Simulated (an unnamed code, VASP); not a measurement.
SbP in VASP and in the unnamed code

```
CELL_PARAMETERS angstrom
0.00000 2.95022 2.95022
2.95022 0.00000 2.95022
2.95022 2.95022 0.00000
ATOMIC_POSITIONS crystal
Sb 0.00000 0.00000 0.00000
P 0.25000 0.25000 0.25000
```

Alike in both runs: task single point; functional PBE; k mesh 10 × 10 × 10; no spin polarisation.

```csv
,VASP,unnamed code
version,VASP 6.6.1,unnamed code
potentials or method,"VASP PAW PBE potentials, release 64 (Sb, P), cutoff 500 eV",PAW plane waves
occupations,"fermi-dirac, width 0.1 eV",fermi-dirac
valence electrons in the cell,10,20
```

|  | VASP | unnamed code | unnamed code less VASP |
| --- | --- | --- | --- |
| pressure (GPa) | 12.1 | 11.9 | -0.17 |

VASP's potentials hold 10 valence electrons a cell and the unnamed code's 20, so a difference there can come from the potentials and not from the codes.

Neither program's run includes spin-orbit coupling.
